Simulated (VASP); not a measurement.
Set up this calculation in VASP 6.6.1, as the native input.

| Item | Value |
| --- | --- |
| Task | single point |
| Functional | PBE |
| Potentials or basis | VASP PAW PBE potentials, release 64 (Pt) |
| Cutoff | 520 eV |
| k mesh | 6 × 6 × 1 |
| Occupations | gaussian, width 0.1 eV |
| Spin | no spin polarisation |
| Dipole correction | yes |
| Further INCAR settings | ALGO = Normal; EDIFF = 1e-06; NBANDS = 11 |

The structure of Pt lies in POSCAR:

```
Pt
1.0
    2.6516260000      0.0000000000      0.0000000000
    0.0000000000      2.6516260000      0.0000000000
    0.0000000000      0.0000000000     14.0000000000
Pt
1
Direct
    0.0000000000      0.0000000000      0.5000000000
```

The cell was built from a structure type or drawn by symmetry, and may not be a known phase.

One way to write it, as run:

INCAR

```
ALGO = Normal ; DIPOL = 0.5 0.5 0.500
EDIFF = 1E-6 ; ENCUT = 520
GGA = PE ; IDIPOL = 3
ISIF = 2 ; ISMEAR = 0
LASPH = True ; LCHARG = False
LDIPOL = True ; LREAL = False
LWAVE = False ; NBANDS = 11
NELM = 60 ; PREC = Accurate
SIGMA = 0.1
```

KPOINTS

```
k-points
0
Gamma
  6 6 1
```

Potentials or basis: VASP PAW PBE potentials, release 64 (Pt).

Launch:

```sh
$ cat potpaw_PBE.64/Pt/POTCAR > POTCAR
$ mpirun -np 1 vasp_std > vasp.out
```

Results of the run:

```yaml
Band_gap_on_the_k_mesh: zero (bands 5 and 6 overlap by 2.61 eV)
```

Caveat: the k points lie up to 0.39 Å⁻¹ apart, too coarse for converged energies and pressures of a metal; spin-orbit coupling is left out, which moves the levels of the heavy elements.

Run time: 5 s on 1 thread of AMD EPYC 9R45 96-Core Processor (Zen 5) (shared host), peak memory 0.16 GiB.
